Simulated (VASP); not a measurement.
Set up this calculation in VASP 6.6.1, as the native input.

```
Task                   : relaxation of the atoms
Functional             : r2SCAN
Potentials or basis    : VASP PAW PBE potentials, release 64 (Na_pv, Cl)
Cutoff                 : 520 eV
k mesh                 : 10 × 10 × 10
Occupations            : fermi-dirac, width 0.02 eV
Spin                   : no spin polarisation
Dipole correction      : no
Further INCAR settings : ALGO = Normal; EDIFF = 1e-06; IBRION = 2; EDIFFG = -0.01; NSW = 50
```

NaCl:

```
Na Cl
1.0
     0.00000    2.78497    2.78497
     2.78497    0.00000    2.78497
     2.78497    2.78497    0.00000
Na Cl
1 1
Direct
  0.00000 0.00000 0.00000
  0.50000 0.50000 0.50000
```

The input as run:

POSCAR

```
NaCl
1.0
    0.0000000000      2.7849690700      2.7849690700
    2.7849690700      0.0000000000      2.7849690700
    2.7849690700      2.7849690700      0.0000000000
Na Cl
1 1
Direct
    0.0000000000      0.0000000000      0.0000000000
    0.5000000000      0.5000000000      0.5000000000
```

INCAR.step1

```
SYSTEM = NaCl
  PREC = Accurate
  ENCUT = 520
  ISMEAR = -1
  SIGMA = 0.02
  LREAL = .FALSE.
  LASPH = .TRUE.
  NELM = 80
  GGA = PE
  ALGO = Normal
  EDIFF = 1E-4
  LWAVE = .TRUE.
  LCHARG = .FALSE.
```

INCAR.step2

```
SYSTEM = NaCl
  PREC = Accurate
  ENCUT = 520
  EDIFF = 1E-6
  ISMEAR = -1
  SIGMA = 0.02
  LREAL = .FALSE.
  LASPH = .TRUE.
  NELM = 80
  ALGO = Normal
  ISIF = 2
  LWAVE = .FALSE.
  LCHARG = .FALSE.
  METAGGA = R2SCAN
  LMIXTAU = .TRUE.
  IBRION = 2
  NSW = 50
  EDIFFG = -0.01
  ISTART = 1
```

KPOINTS

```
regular mesh
0
G
  10 10 10
  0 0 0
```

Potentials or basis: VASP PAW PBE potentials, release 64 (Na_pv, Cl).

The run is started by

```sh
$ cat potpaw_PBE.64/Na_pv/POTCAR potpaw_PBE.64/Cl/POTCAR > POTCAR
$ cp INCAR.step1 INCAR
$ mpirun -np 1 vasp_std > vasp.out
$ cp INCAR.step2 INCAR
$ mpirun -np 1 vasp_std > vasp.out
```

Results of the run:

```yaml
Pressure_after_relaxing: 0.4 GPa
Band_gap_on_the_k_mesh: 6.08 eV
```

Caveat: the relaxation stopped at its first step, so nothing moved; the PAW data sets were made with another functional, which shifts forces and pressure a little.

Wall time 2.4 min on 1 thread of Intel Xeon 8481C, on a shared host, peak memory 0.17 GiB.
